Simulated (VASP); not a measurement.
Write the native input for VASP 6.6.1 that does the following.

| Property | Result |
| --- | --- |
| Task | single point |
| Functional | PBE |
| Potentials or basis | VASP PAW PBE potentials, release 64 (Hf_pv, H) |
| Cutoff | 500 eV |
| k mesh | 4 × 4 × 4 |
| Occupations | gaussian, width 0.2 eV |
| Spin | no spin polarisation |
| Dipole correction | no |
| Further INCAR settings | ALGO = Normal; EDIFF = 1e-06; NBANDS = 26 |

The structure of Hf3H4 lies in POSCAR:

```
Hf3H4
1.0
   -2.7581223626      2.7581223626      2.7581223626
    2.7581223626     -2.7581223626      2.7581223626
    2.7581223626      2.7581223626     -2.7581223626
Hf H
3 4
Direct
    0.0000000000      0.5000000000      0.5000000000
    0.5000000000      0.0000000000      0.5000000000
    0.5000000000      0.5000000000      0.0000000000
    0.5000000000      0.5000000000      0.5000000000
    0.0000000000      0.0000000000      0.5000000000
    0.0000000000      0.5000000000      0.0000000000
    0.5000000000      0.0000000000      0.0000000000
```

The cell was generated, and may not be a known phase.

One way to write it, as run:

INCAR

```
ALGO = Normal
EDIFF = 1E-6
ENCUT = 500
GGA = PE
GGA_COMPAT = False
ISIF = 2
ISMEAR = 0
LASPH = True
LCHARG = True
LELF = True
LREAL = False
LVHAR = True
LWAVE = False
NBANDS = 26
NELM = 120
PREC = Accurate
SIGMA = 0.2
```

KPOINTS

```
k-points
0
Gamma
  4 4 4
```

Potentials or basis: VASP PAW PBE potentials, release 64 (Hf_pv, H).

Run with:

```sh
$ cat potpaw_PBE.64/Hf_pv/POTCAR potpaw_PBE.64/H/POTCAR > POTCAR
$ mpirun -np 1 vasp_std > vasp.out
```

It gave:

```yaml
Pressure: -1.2 GPa
Band_gap_on_the_k_mesh: zero (bands 17 and 18 overlap by 5.18 eV)
```

Caveat: the k points lie up to 0.40 Å⁻¹ apart, too coarse for converged energies and pressures of a metal; spin-orbit coupling is left out, which moves the levels of the heavy elements.

Run time: 60 s on 1 thread of Intel Xeon 8481C, with other jobs on the host, peak memory 0.21 GiB.
